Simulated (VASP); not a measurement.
Wanted: the native input for a VASP 6.6.1 run.

* Task: single point
* Functional: PBEsol
* Potentials or basis: VASP PAW PBE potentials, release 64 (Mg, Se)
* Cutoff: 600 eV
* k mesh: 6 × 6 × 4
* Occupations: gaussian, width 0.02 eV
* Spin: no spin polarisation
* Dipole correction: no
* Further INCAR settings: ALGO = Normal; EDIFF = 1e-06; NBANDS = 16

The structure of MgSe (o.eB) lies in POSCAR:

```
MgSe
1.0
    4.1979969250      0.0000000000      0.0000000000
    0.0000000000      4.1979969250      0.0000000000
    0.0000000000      0.0000000000      5.9368641383
Mg Se
2 2
Direct
    0.0000000000      0.0000000000      0.0000000000
    0.5000000000      0.5000000000      0.5000000000
    0.0000000000      0.5000000000      0.2500000000
    0.5000000000      1.0000000000      0.7500000000
```

The input as run:

INCAR

```
  ALGO = Normal
  EDIFF = 1E-6
  ENCUT = 600
  GGA = PS
  GGA_COMPAT = False
  ISIF = 2
  ISMEAR = 0
  LASPH = True
  LCHARG = False
  LREAL = False
  LWAVE = False
  NBANDS = 16
  NELM = 120
  PREC = Accurate
  SIGMA = 0.02
```

KPOINTS

```
k-points
0
Gamma
  6 6 4
```

Potentials or basis: VASP PAW PBE potentials, release 64 (Mg, Se).

Command:

```bash
$ cat potpaw_PBE.64/Mg/POTCAR potpaw_PBE.64/Se/POTCAR > POTCAR
$ mpirun -np 1 vasp_std > vasp.out
```

Results of the run:

```json
{"Pressure": "0.0 GPa", "Band gap on the k mesh": "2.52 eV"}
```

Caveat: the PAW data sets were made with another functional, which shifts forces and pressure a little.

Run time: 55 s on 1 thread of Intel Xeon 6975P-C (shared host), peak memory 0.26 GiB.
